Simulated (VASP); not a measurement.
# SnTe (Fm-3m) in VASP: a series of runs

The runs below take SnTe through single point, with PBE+D3(BJ).

Everything below comes from runs of VASP 6.6.1. Logs are shortened: lines on timing, memory, paths and dates and some standing lists are left out, and cuts for length are marked.

### Step 1. The cell of the first run

The structure is cubic, space group Fm-3m (No. 225). Conventional cell: a = 6.309 Å, b = 6.309 Å, c = 6.309 Å, α = 90.00°, β = 90.00°, γ = 90.00°. Sn (site symmetry m-3m) has 6 Te at 3.15 Å within 4.2 Å. Within 4.2 Å of Te (site symmetry m-3m) lie 6 Sn at 3.15 Å.

### Step 2. Single point, PBE+D3(BJ)

Contents of INCAR:

```
PREC = Accurate
ENCUT = 500
EDIFF = 1E-6
ISMEAR = 0
SIGMA = 0.01
LREAL = False
LASPH = True
NELM = 120
ALGO = Normal
ISIF = 2
LWAVE = False
LCHARG = True
GGA = PE
IVDW = 12
LELF = True
LVHAR = True
NBANDS = 17
GGA_COMPAT = False
```

Contents of KPOINTS:

```
regular mesh
0
Gamma
  10 10 10
```

Contents of POSCAR:

```
SnTe
1.0
    0.0000000000      3.1543011816      3.1543011816
    3.1543011816      0.0000000000      3.1543011816
    3.1543011816      3.1543011816      0.0000000000
Sn Te
1 1
Direct
    0.0000000000      0.0000000000      0.0000000000
    0.5000000000      0.5000000000      0.5000000000
```

Potentials or basis: VASP PAW PBE potentials, release 64 (Sn_d, Te).

Run with:

```sh
$ cat potpaw_PBE.64/Sn_d/POTCAR potpaw_PBE.64/Te/POTCAR > POTCAR
$ mpirun -np 1 vasp_std > vasp.out
```

OUTCAR:

```text
PREC = Accurate
   ENCUT = 500
   EDIFF = 1E-6
   ISMEAR = 0
   LREAL = False
   LASPH = True
   NELM = 120
   ISIF = 2
   GGA = PE
   IVDW = 12
 IVDW          = 12

 ion  position               nearest neighbor table
   1  0.000  0.000  0.000-   2 3.15   2 3.15   2 3.15   2 3.15   2 3.15   2 3.15
   2  0.500  0.500  0.500-   1 3.15   1 3.15   1 3.15   1 3.15   1 3.15   1 3.15

  LATTYP: Found a face centered cubic cell.
 ALAT       =     6.3086023632

  Lattice vectors:

 A1 = (   0.0000000000,   3.1543011816,   3.1543011816)
 A2 = (   3.1543011816,   0.0000000000,   3.1543011816)
 A3 = (   3.1543011816,   3.1543011816,   0.0000000000)

Analysis of symmetry for initial positions (statically):
=====================================================================
 Subroutine PRICEL returns:
 Original cell was already a primitive cell.

 Routine SETGRP: Setting up the symmetry group for a
 face centered cubic supercell.

 Subroutine GETGRP returns: Found 48 space group operations
 (whereof 48 operations were pure point group operations)
 out of a pool of 48 trial point group operations.

The static configuration has the point symmetry O_h .

Analysis of symmetry for dynamics (positions and initial velocities):
=====================================================================
 Subroutine PRICEL returns:
 Original cell was already a primitive cell.

 Routine SETGRP: Setting up the symmetry group for a
 face centered cubic supercell.

 Subroutine GETGRP returns: Found 48 space group operations
 (whereof 48 operations were pure point group operations)
 out of a pool of 48 trial point group operations.

The dynamic configuration has the point symmetry O_h .

 Subroutine INISYM returns: Found 48 space group operations
 (whereof 48 operations are pure point group operations),
 and found     1 'primitive' translations

----------------------------------------------------------------------------------------

                                     Primitive cell

  volume of cell :      62.7682

  direct lattice vectors                    reciprocal lattice vectors
     0.000000000  3.154301182  3.154301182    -0.158513715  0.158513715  0.158513715
     3.154301182  0.000000000  3.154301182     0.158513715 -0.158513715  0.158513715
     3.154301182  3.154301182  0.000000000     0.158513715  0.158513715 -0.158513715

  length of vectors
     4.460855511  4.460855511  4.460855511     0.274553809  0.274553809  0.274553809

  position of ions in fractional coordinates (direct lattice)
     0.000000000  0.000000000  0.000000000
     0.500000000  0.500000000  0.500000000

  ion indices of the primitive-cell ions
   primitive index   ion index
                 1           1
                 2           2

----------------------------------------------------------------------------------------

 KPOINTS: regular mesh

Automatic generation of k-mesh.
 Grid dimensions read from file:
 generate k-points for:   10   10   10

 Generating k-lattice:

  Cartesian coordinates                     Fractional coordinates (reciprocal lattice)
    -0.015851372  0.015851372  0.015851372     0.100000000  0.000000000  0.000000000
     0.015851372 -0.015851372  0.015851372     0.000000000  0.100000000  0.000000000
     0.015851372  0.015851372 -0.015851372     0.000000000  0.000000000  0.100000000

  Length of vectors
     0.027455381  0.027455381  0.027455381

  Shift w.r.t. Gamma in fractional coordinates (k-lattice)
     0.000000000  0.000000000  0.000000000

 Subroutine IBZKPT returns following result:
 ===========================================

 Found     47 irreducible k-points:

 Following reciprocal coordinates:
            Coordinates               Weight
  0.000000  0.000000  0.000000      1.000000
  0.100000  0.000000  0.000000      8.000000
  0.200000  0.000000  0.000000      8.000000
  0.300000  0.000000  0.000000      8.000000
  0.400000  0.000000  0.000000      8.000000
  0.500000  0.000000  0.000000      4.000000
[... 16 lines left out ...]
  0.300000  0.300000  0.000000      6.000000
  0.400000  0.300000  0.000000     24.000000
 [... further k-points ...]
   k-points           NKPTS =     47   k-points in BZ     NKDIM =     47   number of bands    NBANDS=     17
   number of dos      NEDOS =    301   number of ions     NIONS =      2
   total plane-waves  NPLWV =  46656
   dimension x,y,z NGX =    36 NGY =   36 NGZ =   36
   dimension x,y,z NGXF=    72 NGYF=   72 NGZF=   72
   ions per type =               1   1
   NGX,Y,Z   is equivalent  to a cutoff of  13.42, 13.42, 13.42 a.u.
   NGXF,Y,Z  is equivalent  to a cutoff of  26.83, 26.83, 26.83 a.u.
 SYSTEM =  unknown system
   PREC   = accura    normal or accurate (medium, high low for compatibility)
   ISTART =      0    job   : 0-new  1-cont  2-samecut
   ICHARG =      2    charge: 1-file 2-atom 10-const
   ISPIN  =      1    spin polarized calculation?
   LNONCOLLINEAR =      F non collinear calculations
   LSORBIT =      F    spin-orbit coupling
   LASPH  =      T    aspherical Exc in radial PAW
   ENCUT  =  500.0 eV  36.75 Ry    6.06 a.u.   8.13  8.13  8.13*2*pi/ulx,y,z
   NELM   =    120;   NELMIN=  2; NELMDL= -5     # of ELM steps
   EDIFF  = 0.1E-05   stopping-criterion for ELM
   LREAL  =      F    real-space projection
   EDIFFG = 0.1E-04   stopping-criterion for IOM
   NSW    =      0    number of steps for IOM
   IBRION =     -1    ionic relax: 0-MD 1-quasi-New 2-CG
   NFREE  =      0    steps in history (QN), initial steepest desc. (CG)
   ISIF   =      2    stress and relaxation
   ISYM   =      2    0-nonsym 1-usesym 2-fastsym
   POTIM  = 0.5000    time-step for ionic-motion
   TEBEG  =    0.0;   TEEND  =   0.0 temperature during run
   PSTRESS=    0.0 pullay stress
   NELECT =      20.0000    total number of electrons
   NUPDOWN=      -1.0000    fix difference up-down
   EMIN   =  10.00;   EMAX   =-10.00  energy-range for DOS
   EFERMI =   0.00;   METHOD = LEGACY
   ISMEAR =     0;   SIGMA  =   0.01  broadening in eV -4-tet -1-fermi 0-gaus
   EFERMI_NEDOS =   21; number of points for ismear=-14 and -15
   IALGO  =     38    algorithm
   IMIX   =      4    mixing-type and parameters
     AMIX     =   0.40;   BMIX     =  1.00
     AMIX_MAG =   1.60;   BMIX_MAG =  1.00
  volume/ion in A,a.u.               =      31.38       211.79
  Fermi-wavevector in a.u.,A,eV,Ry     =   1.118163  2.113021 17.011199  1.250288
  Thomas-Fermi vector in A             =   2.254792
   LORBIT       =      0    0 simple, 1 ext, 2 COOP (PROOUT), +10 PAW based schemes
   GGA     = PE    functional components
   LHFCALC =     F    Hartree Fock is set to
   AEXX    =    0.0000 exact exchange contribution
   IVDW    =    12    specifies the selected vdW correction
   LEPSILON=     F    determine dielectric tensor
   LRPA    =     F    only Hartree local field effects (RPA)
 non-spin polarized calculation
 Gauss-broadening in eV      SIGMA  =   0.01
  energy-cutoff  :      500.00
  volume of cell :       62.77
 maximum number of plane-waves:      1639
 NGX is ok and might be reduce to    36

 number of electron      19.9999999 magnetization

 Free energy of the ion-electron system (eV)
  ---------------------------------------------------
  ext. energy  EPLUGINS =         0.00000000
  ---------------------------------------------------
  free energy    TOTEN  =        -7.54535138 eV

  energy without entropy =       -7.54535138  energy(sigma->0) =       -7.54535138

 E-fermi :   6.9761     XC(G=0):  -9.4796

 val. band max:        6.9315052336   @ k =   0.5000   0.0000   0.0000
 cond. band min:       7.0172362867   @ k =   0.5000   0.0000   0.0000
 fundamental gap:      0.0857310531
 Fermi energy:         6.9761499186

 k-point     1 :       0.0000    0.0000    0.0000
  band No.  band energies     occupation
      1     -14.9842      2.00000
      2     -14.9842      2.00000
      3     -14.9786      2.00000
      4     -14.9786      2.00000
      5     -14.9786      2.00000
      6      -5.8634      2.00000
[... 9 lines left out ...]
     16      11.6729      0.00000
     17      13.7548      0.00000

 k-point     2 :       0.1000    0.0000    0.0000
  band No.  band energies     occupation
      1     -14.9845      2.00000
      2     -14.9845      2.00000
      3     -14.9784      2.00000
      4     -14.9780      2.00000
      5     -14.9780      2.00000
      6      -5.7792      2.00000
[... 9 lines left out ...]
     16      11.8818      0.00000
     17      14.4188      0.00000

 k-point     3 :       0.2000    0.0000    0.0000
  band No.  band energies     occupation
      1     -14.9857      2.00000
      2     -14.9857      2.00000
      3     -14.9780      2.00000
      4     -14.9764      2.00000
      5     -14.9764      2.00000
      6      -5.5358      2.00000
[... 9 lines left out ...]
     16      12.4622      0.00000
     17      15.8498      0.00000

 k-point     4 :       0.3000    0.0000    0.0000
  band No.  band energies     occupation
      1     -14.9874      2.00000
      2     -14.9874      2.00000
      3     -14.9776      2.00000
      4     -14.9742      2.00000
      5     -14.9742      2.00000
      6      -5.1697      2.00000
[... 9 lines left out ...]
     16      13.3762      0.00000
     17      17.6178      0.00000
[... 343 lines left out ...]
      1     -14.9879      2.00000
      2     -14.9873      2.00000
      3     -14.9770      2.00000
      4     -14.9748      2.00000
      5     -14.9734      2.00000
      6      -5.0515      2.00000
[... 9 lines left out ...]
     16      15.0043      0.00000
     17      15.4190      0.00000

 k-point    23 :       0.3000    0.3000    0.0000
  band No.  band energies     occupation
      1     -14.9947      2.00000
      2     -14.9811      2.00000
      3     -14.9811      2.00000
      4     -14.9718      2.00000
      5     -14.9718      2.00000
      6      -4.9612      2.00000
[... 9 lines left out ...]
     16      15.4770      0.00000
     17      15.4818      0.00000

 k-point    24 :       0.4000    0.3000    0.0000
  band No.  band energies     occupation
      1     -14.9967      2.00000
      2     -14.9813      2.00000
      3     -14.9810      2.00000
      4     -14.9706      2.00000
      5     -14.9702      2.00000
      6      -4.6812      2.00000
[... 9 lines left out ...]
     16      16.1503      0.00000
     17      16.5582      0.00000

 [... further k-points ...]

------------------------ aborting loop because EDIFF is reached ----------------------------------------

 Edisp (eV)   -0.79910

 E8    (eV) :    -0.3766

  FORCE on cell =-STRESS in cart. coord.  units (eV):
  Direction    XX          YY          ZZ          XY          YZ          ZX
  --------------------------------------------------------------------------------------
  -------------------------------------------------------------------------------------
  Total      -0.02736    -0.02736    -0.02736     0.00000     0.00000     0.00000
  in kB      -0.69848    -0.69848    -0.69848     0.00000     0.00000     0.00000
  external pressure =       -0.70 kB  Pullay stress =        0.00 kB

 VOLUME and BASIS-vectors are now :
 -----------------------------------------------------------------------------
  energy-cutoff  :      500.00
  volume of cell :       62.77
      direct lattice vectors                 reciprocal lattice vectors
     0.000000000  3.154301182  3.154301182    -0.158513715  0.158513715  0.158513715
     3.154301182  0.000000000  3.154301182     0.158513715 -0.158513715  0.158513715
     3.154301182  3.154301182  0.000000000     0.158513715  0.158513715 -0.158513715

 POSITION                                       TOTAL-FORCE (eV/Angst)
 -----------------------------------------------------------------------------------
      0.00000      0.00000      0.00000         0.000000      0.000000      0.000000
      3.15430      3.15430      3.15430        -0.000000     -0.000000     -0.000000
 -----------------------------------------------------------------------------------
    total drift:                               -0.000000      0.000000      0.000000

  FREE ENERGIE OF THE ION-ELECTRON SYSTEM (eV)
  ---------------------------------------------------
  free  energy   TOTEN  =        -8.3444528195 eV

  energy  without entropy=       -8.3444528195  energy(sigma->0) =       -8.34445282
```

Run time: 52 s. Hardware: 1 thread of Intel Xeon 8481C, shared host; peak memory 0.23 GiB.

Results:

```yaml
Free_energy: -8.3445 eV
Pressure: -0.1 GPa
Band_gap_on_the_k_mesh: 0.09 eV
Dispersion_energy_per_atom: -0.400 eV
```

Caveat: semilocal functionals underestimate gaps, and a narrow one can read as zero; spin-orbit coupling is left out, which moves the levels of the heavy elements. A k mesh can miss the band edges.

### Step 3. Single point, PBE+D3(BJ)

This run uses another cell than the first one, of 31.26 Å³/atom.

Contents of INCAR:

```
ALGO = Normal
EDIFF = 1E-6
ENCUT = 500
GGA = PE
GGA_COMPAT = False
ISIF = 2
ISMEAR = 0
IVDW = 12
LASPH = True
LCHARG = False
LREAL = False
LWAVE = False
NBANDS = 17
NELM = 120
PREC = Accurate
SIGMA = 0.1
```

Contents of KPOINTS:

```
k-points
0
Gamma
  6 6 6
```

Contents of POSCAR:

```
SnTe
1.0
    0.0000000000      3.1500000000      3.1500000000
    3.1500000000      0.0000000000      3.1500000000
    3.1500000000      3.1500000000      0.0000000000
Sn Te
1 1
Direct
    0.0000000000      0.0000000000      0.0000000000
    0.5000000000      0.5000000000      0.5000000000
```

Potentials or basis: VASP PAW PBE potentials, release 64 (Sn_d, Te).

Run with:

```sh
$ cat potpaw_PBE.64/Sn_d/POTCAR potpaw_PBE.64/Te/POTCAR > POTCAR
$ mpirun -np 1 vasp_std > vasp.out
```

It took 17 s on 1 thread of Intel Xeon (Emerald Rapids), shared host; peak memory 0.18 GiB.

Results (log left out):

* Free energy: -8.3449 eV
* Pressure: 0.1 GPa
* Band gap on the k mesh: 0.10 eV
* Dispersion energy per atom: -0.401 eV

Levels at points of the mesh, in eV from the valence-band top:
| k point | band 8 | band 9 | band 10 | band 11 | band 12 | band 13 |
| --- | --- | --- | --- | --- | --- | --- |
| (0.00, 0.00, 0.00) | -2.16 | -2.16 | -2.16 | 3.34 | 3.34 | 3.34 |
| (0.50, 0.00, 0.00) | -1.82 | -1.82 | 0.00 | 0.10 | 0.35 | 0.35 |
| (0.50, 0.50, 0.00) | -5.59 | -3.76 | -3.76 | 2.16 | 4.92 | 4.92 |

Caveat: semilocal functionals underestimate gaps, and a narrow one can read as zero; spin-orbit coupling is left out, which moves the levels of the heavy elements.
